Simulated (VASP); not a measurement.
# CdSe (I-4m2) in VASP: relaxation of the atoms with r2SCAN

Aim: the relaxation of the atoms of CdSe with r2SCAN.

Everything below comes from runs of VASP 6.6.1. Logs are shortened: lines on timing, memory, paths and dates and some standing lists are left out, and cuts for length are marked.

### Step 1. The cell of the first run

It takes space group I-4m2 (No. 119, tetragonal). The conventional cell has a = 4.294 Å, b = 4.294 Å, c = 6.222 Å, α = 90.00°, β = 90.00°, γ = 90.00°. Within 3.5 Å of Cd (site symmetry -4m2) lie 4 Se at 2.65 Å. Se (site symmetry -4m2) has 4 Cd at 2.65 Å within 3.5 Å.

### Step 2. Relaxation of the atoms, r2SCAN (strained cell)

POSCAR reads:

```
CdSe
1.0
    0.0000000000      3.0362146116      3.1110484750
    3.0362146116      0.0000000000      3.1110484750
    3.0362146116      3.0362146116      0.0000000000
Cd Se
1 1
Direct
    0.0000000000      0.0000000000      0.0000000000
    0.2500000000      0.2500000000      0.2500000000
```

INCAR.step1 reads:

```
SYSTEM = CdSe
PREC = Accurate
ENCUT = 500
ISMEAR = 0
SIGMA = 0.02
LREAL = .False.
LASPH = .True.
NELM = 120
GGA = PE
ALGO = Normal
EDIFF = 1E-5
LWAVE = .True.
LCHARG = .False.
GGA_COMPAT = .False.
IBRION = 2
EDIFFG = -0.01
NELMIN = 4
NSW = 100
```

INCAR.step2 reads:

```
SYSTEM = CdSe
PREC = Accurate
ENCUT = 500
EDIFF = 1E-7
ISMEAR = 0
SIGMA = 0.02
LREAL = .False.
LASPH = .True.
NELM = 120
ALGO = Normal
ISIF = 2
LWAVE = .False.
LCHARG = .False.
METAGGA = R2SCAN
LMIXTAU = .True.
IBRION = 2
NSW = 60
EDIFFG = -0.002
ISTART = 1
GGA_COMPAT = .False.
NELMIN = 4
```

KPOINTS reads:

```
regular mesh
0
Gamma
  6 6 6
  0 0 0
```

Potentials or basis: VASP PAW PBE potentials, release 64 (Cd, Se).

On the command line:

```sh
$ cat potpaw_PBE.64/Cd/POTCAR potpaw_PBE.64/Se/POTCAR > POTCAR
$ cp INCAR.step1 INCAR
$ mpirun -np 1 vasp_std > vasp.out
$ cp INCAR.step2 INCAR
$ mpirun -np 1 vasp_std > vasp.out
```

OUTCAR:

```text
SYSTEM = CdSe
   PREC = Accurate
   ENCUT = 500
   EDIFF = 1E-7
   ISMEAR = 0
   LREAL = .False.
   LASPH = .True.
   NELM = 120
   ISIF = 2
   METAGGA = R2SCAN
   IBRION = 2
   NSW = 60
   EDIFFG = -0.002
   ISTART = 1
   NELMIN = 4

 ion  position               nearest neighbor table
   1  0.000  0.000  0.000-   2 2.65   2 2.65   2 2.65   2 2.65
   2  0.250  0.250  0.250-   1 2.65   1 2.65   1 2.65   1 2.65

  LATTYP: Found a body centered tetragonal cell.
 ALAT       =     4.2938558820
 C/A-ratio  =     1.4490698153

  Lattice vectors:

 A1 = (  -3.0362146116,   0.0000000000,   3.1110484750)
 A2 = (   3.0362146116,   0.0000000000,   3.1110484750)
 A3 = (   0.0000000000,   3.0362146116,  -3.1110484750)

Analysis of symmetry for initial positions (statically):
=====================================================================
 Subroutine PRICEL returns:
 Original cell was already a primitive cell.

 Routine SETGRP: Setting up the symmetry group for a
 body centered tetragonal supercell.

 Subroutine GETGRP returns: Found  8 space group operations
 (whereof  8 operations were pure point group operations)
 out of a pool of 16 trial point group operations.

The static configuration has the point symmetry D_2d.

Analysis of symmetry for dynamics (positions and initial velocities):
=====================================================================
 Subroutine PRICEL returns:
 Original cell was already a primitive cell.

 Routine SETGRP: Setting up the symmetry group for a
 body centered tetragonal supercell.

 Subroutine GETGRP returns: Found  8 space group operations
 (whereof  8 operations were pure point group operations)
 out of a pool of 16 trial point group operations.

The dynamic configuration has the point symmetry D_2d.

 Subroutine INISYM returns: Found  8 space group operations
 (whereof  8 operations are pure point group operations),
 and found     1 'primitive' translations

----------------------------------------------------------------------------------------

                                     Primitive cell

  volume of cell :      57.3590

  direct lattice vectors                    reciprocal lattice vectors
     0.000000000  3.036214612  3.111048475    -0.164678741  0.164678741  0.160717521
     3.036214612  0.000000000  3.111048475     0.164678741 -0.164678741  0.160717521
     3.036214612  3.036214612  0.000000000     0.164678741  0.164678741 -0.160717521

  length of vectors
     4.347093487  4.347093487  4.293855882     0.282963420  0.282963420  0.282963420

  position of ions in fractional coordinates (direct lattice)
     0.000000000  0.000000000  0.000000000
     0.250000000  0.250000000  0.250000000

  ion indices of the primitive-cell ions
   primitive index   ion index
                 1           1
                 2           2

----------------------------------------------------------------------------------------

 KPOINTS: regular mesh

Automatic generation of k-mesh.
 Grid dimensions read from file:
 generate k-points for:    6    6    6

 Generating k-lattice:

  Cartesian coordinates                     Fractional coordinates (reciprocal lattice)
    -0.027446457  0.027446457  0.026786254     0.166666667  0.000000000  0.000000000
     0.027446457 -0.027446457  0.026786254     0.000000000  0.166666667  0.000000000
     0.027446457  0.027446457 -0.026786254     0.000000000  0.000000000  0.166666667

  Length of vectors
     0.047160570  0.047160570  0.047160570

  Shift w.r.t. Gamma in fractional coordinates (k-lattice)
     0.000000000  0.000000000  0.000000000

 Subroutine IBZKPT returns following result:
 ===========================================

 Found     30 irreducible k-points:

 Following reciprocal coordinates:
            Coordinates               Weight
  0.000000  0.000000  0.000000      1.000000
  0.166667  0.000000  0.000000      8.000000
  0.333333  0.000000  0.000000      8.000000
  0.500000  0.000000  0.000000      4.000000
  0.166667  0.166667  0.000000      2.000000
  0.333333  0.166667  0.000000      8.000000
[... 16 lines left out ...]
  0.333333  0.000000  0.333333      4.000000
  0.500000 -0.000000  0.333333     16.000000
 [... further k-points ...]
   k-points           NKPTS =     30   k-points in BZ     NKDIM =     30   number of bands    NBANDS=     13
   number of dos      NEDOS =    301   number of ions     NIONS =      2
   total plane-waves  NPLWV =  32768
   dimension x,y,z NGX =    32 NGY =   32 NGZ =   32
   dimension x,y,z NGXF=    64 NGYF=   64 NGZF=   64
   ions per type =               1   1
   NGX,Y,Z   is equivalent  to a cutoff of  12.24, 12.24, 12.39 a.u.
   NGXF,Y,Z  is equivalent  to a cutoff of  24.48, 24.48, 24.78 a.u.
 SYSTEM =  CdSe
   PREC   = accura    normal or accurate (medium, high low for compatibility)
   ISTART =      1    job   : 0-new  1-cont  2-samecut
   ICHARG =      0    charge: 1-file 2-atom 10-const
   ISPIN  =      1    spin polarized calculation?
   LNONCOLLINEAR =      F non collinear calculations
   LSORBIT =      F    spin-orbit coupling
   LASPH  =      T    aspherical Exc in radial PAW
   ENCUT  =  500.0 eV  36.75 Ry    6.06 a.u.   7.93  7.93  7.83*2*pi/ulx,y,z
   NELM   =    120;   NELMIN=  4; NELMDL=  0     # of ELM steps
   EDIFF  = 0.1E-06   stopping-criterion for ELM
   LREAL  =      F    real-space projection
   EDIFFG = -.2E-02   stopping-criterion for IOM
   NSW    =     60    number of steps for IOM
   IBRION =      2    ionic relax: 0-MD 1-quasi-New 2-CG
   NFREE  =      1    steps in history (QN), initial steepest desc. (CG)
   ISIF   =      2    stress and relaxation
   ISYM   =      2    0-nonsym 1-usesym 2-fastsym
   POTIM  = 0.5000    time-step for ionic-motion
   TEBEG  =    0.0;   TEEND  =   0.0 temperature during run
   PSTRESS=    0.0 pullay stress
   NELECT =      18.0000    total number of electrons
   NUPDOWN=      -1.0000    fix difference up-down
   EMIN   =  10.00;   EMAX   =-10.00  energy-range for DOS
   EFERMI =   0.00;   METHOD = LEGACY
   ISMEAR =     0;   SIGMA  =   0.02  broadening in eV -4-tet -1-fermi 0-gaus
   EFERMI_NEDOS =   21; number of points for ismear=-14 and -15
   IALGO  =     38    algorithm
   IMIX   =      4    mixing-type and parameters
     AMIX     =   0.40;   BMIX     =  1.00
     AMIX_MAG =   1.60;   BMIX_MAG =  1.00
  volume/ion in A,a.u.               =      28.68       193.54
  Fermi-wavevector in a.u.,A,eV,Ry     =   1.112496  2.102312 16.839212  1.237647
  Thomas-Fermi vector in A             =   2.249071
   LORBIT       =      0    0 simple, 1 ext, 2 COOP (PROOUT), +10 PAW based schemes
   METAGGA = R2SCAN    functional components
   LHFCALC =     F    Hartree Fock is set to
   AEXX    =    0.0000 exact exchange contribution
   IVDW    =     0    specifies the selected vdW correction
   LEPSILON=     F    determine dielectric tensor
   LRPA    =     F    only Hartree local field effects (RPA)
 conjugate gradient relaxation of ions
 non-spin polarized calculation
 Gauss-broadening in eV      SIGMA  =   0.02
  energy-cutoff  :      500.00
  volume of cell :       57.36
 maximum number of plane-waves:      1467
   NGX = 15   NGY = 15   NGZ = 15

 number of electron      18.0000005 magnetization

 Free energy of the ion-electron system (eV)
  ---------------------------------------------------
  ext. energy  EPLUGINS =         0.00000000
  ---------------------------------------------------
  free energy    TOTEN  =       -35.91067380 eV

  energy without entropy =      -35.91067380  energy(sigma->0) =      -35.91067380

 E-fermi :   0.6158     XC(G=0):  -9.3344

 val. band max:        0.5181302040   @ k =   0.0000   0.0000   0.0000
 cond. band min:       1.5313538351   @ k =   0.0000   0.0000   0.0000
 fundamental gap:      1.0132236310
 Fermi energy:         0.6157844426

 k-point     1 :       0.0000    0.0000    0.0000
  band No.  band energies     occupation
      1     -12.4148      2.00000
      2      -7.6207      2.00000
      3      -7.6092      2.00000
      4      -7.6092      2.00000
      5      -7.2360      2.00000
      6      -7.2316      2.00000
      7       0.4380      2.00000
      8       0.5181      2.00000
      9       0.5181      2.00000
     10       1.5314      0.00000
     11       6.9638      0.00000
     12       6.9638      0.00000
     13       6.9737      0.00000

 k-point     2 :       0.1667    0.0000    0.0000
  band No.  band energies     occupation
      1     -12.3251      2.00000
      2      -7.5888      2.00000
      3      -7.5803      2.00000
      4      -7.5204      2.00000
      5      -7.2352      2.00000
      6      -7.2334      2.00000
      7      -1.1200      2.00000
      8       0.2546      2.00000
      9       0.3230      2.00000
     10       2.7803      0.00000
     11       6.6532      0.00000
     12       7.2811      0.00000
     13       7.3021      0.00000

 k-point     3 :       0.3333    0.0000    0.0000
  band No.  band energies     occupation
      1     -12.1430      2.00000
      2      -7.5410      2.00000
      3      -7.5307      2.00000
      4      -7.2292      2.00000
      5      -7.2262      2.00000
      6      -7.2083      2.00000
      7      -2.9526      2.00000
      8      -0.1214      2.00000
      9      -0.0250      2.00000
     10       3.3338      0.00000
     11       7.3441      0.00000
     12       7.5417      0.00000
     13       7.5699      0.00000

 k-point     4 :       0.5000    0.0000    0.0000
  band No.  band energies     occupation
      1     -12.0512      2.00000
      2      -7.5236      2.00000
      3      -7.5118      2.00000
      4      -7.2154      2.00000
      5      -7.2074      2.00000
      6      -6.9442      2.00000
      7      -3.8171      2.00000
      8      -0.2928      2.00000
      9      -0.1835      2.00000
     10       3.3214      0.00000
     11       7.3307      0.00000
     12       7.5029      0.00000
     13       8.2565      0.00000

 k-point     5 :       0.1667    0.1667    0.0000
  band No.  band energies     occupation
      1     -12.2984      2.00000
      2      -7.5511      2.00000
      3      -7.5511      2.00000
      4      -7.5379      2.00000
      5      -7.2533      2.00000
      6      -7.2186      2.00000
      7      -1.1564      2.00000
      8      -0.0100      2.00000
      9      -0.0100      2.00000
     10       3.2831      0.00000
     11       5.8959      0.00000
     12       7.8250      0.00000
     13       7.8250      0.00000
[... 257 lines left out ...]
 k-point    22 :      -0.3333    0.5000    0.1667
  band No.  band energies     occupation
      1     -11.9429      2.00000
      2      -7.4203      2.00000
      3      -7.4024      2.00000
      4      -7.2916      2.00000
      5      -7.2096      2.00000
      6      -6.8012      2.00000
      7      -3.4804      2.00000
      8      -1.5783      2.00000
      9      -1.5573      2.00000
     10       5.2875      0.00000
     11       5.6399      0.00000
     12       8.6199      0.00000
     13       8.9389      0.00000

 k-point    23 :       0.3333    0.0000    0.3333
  band No.  band energies     occupation
      1     -12.0519      2.00000
      2      -7.4360      2.00000
      3      -7.4179      2.00000
      4      -7.4013      2.00000
      5      -7.1914      2.00000
      6      -7.1178      2.00000
      7      -2.6988      2.00000
      8      -0.9876      2.00000
      9      -0.9402      2.00000
     10       4.3588      0.00000
     11       4.6993      0.00000
     12       8.9616      0.00000
     13       9.5221      0.00000

 k-point    24 :       0.5000   -0.0000    0.3333
  band No.  band energies     occupation
      1     -11.9629      2.00000
      2      -7.4376      2.00000
      3      -7.3922      2.00000
      4      -7.3347      2.00000
      5      -7.1900      2.00000
      6      -6.8846      2.00000
      7      -3.3021      2.00000
      8      -1.5914      2.00000
      9      -1.1115      2.00000
     10       4.4172      0.00000
     11       5.2919      0.00000
     12       8.7887      0.00000
     13       9.8760      0.00000

 [... further k-points ...]

------------------------ aborting loop because EDIFF is reached ----------------------------------------

  FORCE on cell =-STRESS in cart. coord.  units (eV):
  Direction    XX          YY          ZZ          XY          YZ          ZX
  --------------------------------------------------------------------------------------
  -------------------------------------------------------------------------------------
  Total        0.2450540      0.2450540      0.0907695      0.0000000      0.0000000      0.0000000
  in kB        6.8449556      6.8449556      2.5354129      0.0000000      0.0000000      0.0000000
  external PRESSURE =       5.4084414 kB  Pullay stress =       0.0000000 kB

 VOLUME and BASIS-vectors are now :
 -----------------------------------------------------------------------------
  energy-cutoff  :      500.00
  volume of cell :       57.36
      direct lattice vectors                 reciprocal lattice vectors
     0.000000000  3.036214612  3.111048475    -0.164678741  0.164678741  0.160717521
     3.036214612  0.000000000  3.111048475     0.164678741 -0.164678741  0.160717521
     3.036214612  3.036214612  0.000000000     0.164678741  0.164678741 -0.160717521

 POSITION                                       TOTAL-FORCE (eV/Angst)
 -----------------------------------------------------------------------------------
      0.00000      0.00000      0.00000         0.000000      0.000000     -0.000000
      1.51811      1.51811      1.55552        -0.000000     -0.000000      0.000000
 -----------------------------------------------------------------------------------
    total drift:                               -0.000000     -0.000000      0.000001

  FREE ENERGIE OF THE ION-ELECTRON SYSTEM (eV)
  ---------------------------------------------------
  free  energy   TOTEN  =       -35.9106737993 eV

  energy  without entropy=      -35.9106737993  energy(sigma->0) =      -35.91067380

 reached required accuracy - stopping structural energy minimisation
```

It took 60 s on 1 thread of Intel Xeon Platinum 8375C at 2.90GHz (Ice Lake), shared host; peak memory 0.19 GiB.

Results:

* Free energy: -35.9107 eV
* Pressure after relaxing: 0.5 GPa
* Band gap on the k mesh: 1.01 eV

Stress tensor (GPa, compression positive):
```
0.68 0.00 0.00
0.00 0.68 0.00
0.00 0.00 0.25
```

Final structure:
```yaml
crystal:
  lattice:
    - [0.00000, 3.03621, 3.11105]
    - [3.03621, 0.00000, 3.11105]
    - [3.03621, 3.03621, 0.00000]
  atoms:
    - { symbol: Cd, position: [0.00000, 0.00000, 0.00000] }
    - { symbol: Se, position: [0.25000, 0.25000, 0.25000] }
```

Levels at points of the mesh, in eV from the valence-band top:
| k point | band 6 | band 7 | band 8 | band 9 | band 10 | band 11 | band 12 | band 13 |
| --- | --- | --- | --- | --- | --- | --- | --- | --- |
| (0.00, 0.00, 0.00) | -7.75 | -0.08 | 0.00 | 0.00 | 1.01 | 6.45 | 6.45 | 6.46 |
| (0.50, 0.00, 0.00) | -7.46 | -4.34 | -0.81 | -0.70 | 2.80 | 6.81 | 6.98 | 7.74 |
| (0.50, 0.50, 0.00) | -7.42 | -4.11 | -1.78 | -1.78 | 3.52 | 4.25 | 9.41 | 10.84 |
| (0.50, 0.00, 0.50) | -7.38 | -3.98 | -1.90 | -1.86 | 3.44 | 4.04 | 9.64 | 10.64 |

Caveat: the cell differs from its parent crystal (strained cell); the PAW data sets were made with another functional, which shifts forces and pressure a little.
